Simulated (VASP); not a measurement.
Here is a VASP 6.6.1 calculation.

The input INCAR:

```
SYSTEM = Ta2PtS4
PREC     = Accurate       ! precision mode
ENCUT    = 520            ! plane-wave cutoff, eV
EDIFF    = 1E-6           ! SCF threshold, eV
ISMEAR   = 0              ! smearing method
SIGMA    = 0.1            ! smearing width, eV
LREAL    = .False.        ! projectors in reciprocal space
LASPH    = .True.         ! aspherical terms in the spheres
NELM     = 150            ! most SCF steps
ALGO     = Normal         ! electronic algorithm
ISIF     = 2              ! what is computed and relaxed
LWAVE    = .False.        ! write WAVECAR
LCHARG   = .False.        ! write CHGCAR
ISPIN    = 2              ! spin polarisation
MAGMOM   = 1 1 1 0 0 0 0  ! initial moments
LORBIT   = 11             ! projections on sites
LMAXMIX  = 4              ! l up to which the mixer works
GGA      = PE             ! functional
NBANDS   = 41             ! bands
```

KPOINTS

```
Automatic mesh
0
Gamma
  4 4 4
  0 0 0
```

The input POSCAR:

```
Ta2PtS4
1.0
    5.3797907300      0.0000000000      0.0000000000
    0.0000000000      5.3797907300      0.0000000000
    0.0000000000      0.0000000000      4.7539308600
Ta Pt S
2 1 4
Direct
    0.5000000000      0.0000000000      0.3355226400
    0.0000000000      0.5000000000      0.3355226400
    0.5000000000      0.5000000000      0.9690287000
    0.7850516700      0.5000000000      0.6401021500
    0.2149483300      0.5000000000      0.6401021500
    0.5000000000      0.7850516700      0.6401021500
    0.5000000000      0.2149483300      0.6401021500
```

Potentials or basis: VASP PAW PBE potentials, release 64 (Ta_pv, Pt, S).

Launch:

```console
$ cat potpaw_PBE.64/Ta_pv/POTCAR potpaw_PBE.64/Pt/POTCAR potpaw_PBE.64/S/POTCAR > POTCAR
$ mpirun -np 1 vasp_std > vasp.out
```

(1) Predict the pressure.

(2) What does it give for the net moment?

(3) Estimate the band gap on the k mesh.

(4) What does it give for the largest force?

Answers

(1) 75.0 GPa.

(2) 0.00 μB per cell.

(3) zero (filled and empty bands overlap).

(4) 25.104 eV/Å.

Caveat: the stress differs along the axes, from 61 to 103 GPa; spin-orbit coupling is left out, which moves the levels of the heavy elements; forces of over 1 eV/Å act on the atoms, so gaps and moduli don't describe the material at rest.

Run time: the PBE single point behind this (7 atoms in its input) took 4.1 min (wall time) on one MPI rank of Intel Xeon 8259CL. The host was shared, so the time is rough.
